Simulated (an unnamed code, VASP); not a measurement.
## Be2SO3: VASP beside the unnamed code

INCAR

```
SYSTEM = Be2SO3
ALGO = Normal
EDIFF = 1E-6
EDIFFG = -0.04
ENCUT = 600
GGA = PE
IBRION = 2
ISIF = 3
ISMEAR = 0
ISPIN = 2
LASPH = .TRUE.
LCHARG = .FALSE.
LORBIT = 11
LREAL = .FALSE.
LWAVE = .FALSE.
MAGMOM = 0 0 0 1 1 1
NELM = 150
NSW = 90
PREC = Accurate
SIGMA = 0.1
```

The input KPOINTS:

```
k-points
0
G
  6 6 4
  0 0 0
```

POSCAR

```
Be2SO3
1.0
    4.2007696300      0.0000000000      0.0000000000
   -2.1003848200      3.6379732200      0.0000000000
    0.0000000000      0.0000000000      4.2664254600
Be S O
2 1 3
Direct
    0.3333333300      0.6666666700      0.5000000000
    0.6666666700      0.3333333300      0.5000000000
    0.0000000000      0.0000000000      0.0000000000
    0.5000000000      0.0000000000      0.0000000000
    0.0000000000      0.5000000000      0.0000000000
    0.5000000000      0.5000000000      0.0000000000
```

Input for the unnamed code:

```yaml
crystal:
  lattice:
    - [4.20076963, 0.0, 0.0]
    - [-2.10038482, 3.63797322, 0.0]
    - [0.0, 0.0, 4.26642546]
  atoms:
    - { symbol: Be, position: [0.33333333, 0.66666667, 0.5] }
    - { symbol: Be, position: [0.66666667, 0.33333333, 0.5] }
    - { symbol: S, position: [0.0, 0.0, 0.0] }
    - { symbol: O, position: [0.5, 0.0, 0.0], spin: 1.0 }
    - { symbol: O, position: [0.0, 0.5, 0.0], spin: 1.0 }
    - { symbol: O, position: [0.5, 0.5, 0.0], spin: 1.0 }
basis:
  ecutwfc: 420
kpoints:
  mp_grid: { grid: [6, 6, 4] }
hamiltonian:
  xc: pbe
scf:
  occupations: { method: gaussian, width: 0.1 }
  lower_state_search: "off"
output:
  forces: true
  stress: true
  eigenvalues: true
  populations: true
magnetization:
  spin_polarized: true
relax:
  adjacent_minimum: "off"
  f_tol: 0.04
  max_steps: 70
  cell: { stress_tol: 0.4 }
```

Alike in both runs: task relaxation of cell and atoms; functional PBE; k mesh 6 × 6 × 4; occupations gaussian, width 0.1 eV; collinear spin.

|  | VASP | unnamed code |
| --- | --- | --- |
| version | VASP 6.6.1 | unnamed code |
| potentials or method | VASP PAW PBE potentials, release 64 (Be, S, O), cutoff 600 eV | scalar-relativistic, plane waves, PAW |
| valence electrons in the cell | 28 | 28 |

The unnamed code gave:

```
gap on the k mesh at the Fermi level, each at its own relaxed structure (eV) : none
net moment per atom (μB)                                                     : 0.00
relaxed volume (Å³/atom)                                                     : 8.22
relaxed cell length with the largest relative difference (Å)                 : 4.792
```

Question: Estimate VASP's values.

Answer: gap on the k mesh at the Fermi level, each at its own relaxed structure (eV): none; net moment per atom (μB): 0.00; relaxed volume (Å³/atom): 8.19; relaxed cell length with the largest relative difference (Å): 4.783.

A gap of «none» marks a metal or a gap that the smearing closes. The unnamed code's warnings: seeded moment not kept.

The k mesh is coarse, so the values compare programs but aren't converged. Noted on VASP's run: the volume moved by over 15 %.

How long it took:

|  | VASP | unnamed code |
| --- | --- | --- |
| wall time | not given | 160 s |
| run on | 1 core | 1 thread |
| processor | AMD EPYC 9R45 (Zen 5) | Intel Xeon at 2.5 GHz (Skylake/Cascade Lake) |
| launch command | `mpirun -np 1 vasp_std > vasp.out` | `dft run input.yaml --threads 1 --pin off --max-ram 2560MiB --backend cpu --events-out ev --progress --plain --runs-dir out` |

Each run was timed once on a shared host, so it is rough. The unnamed code's time covers its whole relaxation, of 16 steps. The unnamed code was a development build.
